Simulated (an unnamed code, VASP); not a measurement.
**One calculation of GaP, two programs**

```
Ga P
1.0
     3.89332    0.00000    0.00000
     0.00000    5.50598    0.00000
     0.00000    0.00000   21.84000
Ga P
4 4
Direct
  0.00000 0.87500 0.36630
  0.50000 0.37500 0.45543
  0.00000 0.87500 0.54457
  0.50000 0.37500 0.63370
  0.50000 0.62500 0.36630
  0.00000 0.12500 0.45543
  0.50000 0.62500 0.54457
  0.00000 0.12500 0.63370
```

Alike in both runs: task single point; functional PBE; k mesh 8 × 6 × 1; occupations fermi-dirac, width 0.02 eV; no spin polarisation.

```csv
,VASP,unnamed code
version,VASP 6.6.1,unnamed code
potentials or method,"VASP PAW PBE potentials, release 64 (Ga_d, P)","PAW with the unnamed code's default frozen-core files, scalar-relativistic"
plane-wave cutoff (eV),520,420
valence electrons in the cell,72,72
```

```csv
,VASP,unnamed code,unnamed code less VASP
gap on the k mesh at the Fermi level (eV),0.76,0.77,+0.008
rms of the force components (eV/Å),0.658,0.656,-0.0019
```

Cost of the runs:

|  | VASP | unnamed code |
| --- | --- | --- |
| wall time | not given | 6.8 s |
| run on | 1 core | 3 threads |
| processor | Intel Xeon 6975P-C (Granite Rapids) | AMD EPYC 9R45 (Zen 5) |
| launch command | `mpirun -np 1 vasp_std > vasp.out` | `dft run input.yaml --threads 3 --pin off --max-ram 8192MiB --backend cpu --events-out ev --progress --plain --runs-dir out` |

Each run was timed once on a shared host, so it is rough. A run may also have computed things that aren't shown. The unnamed code was a development build.
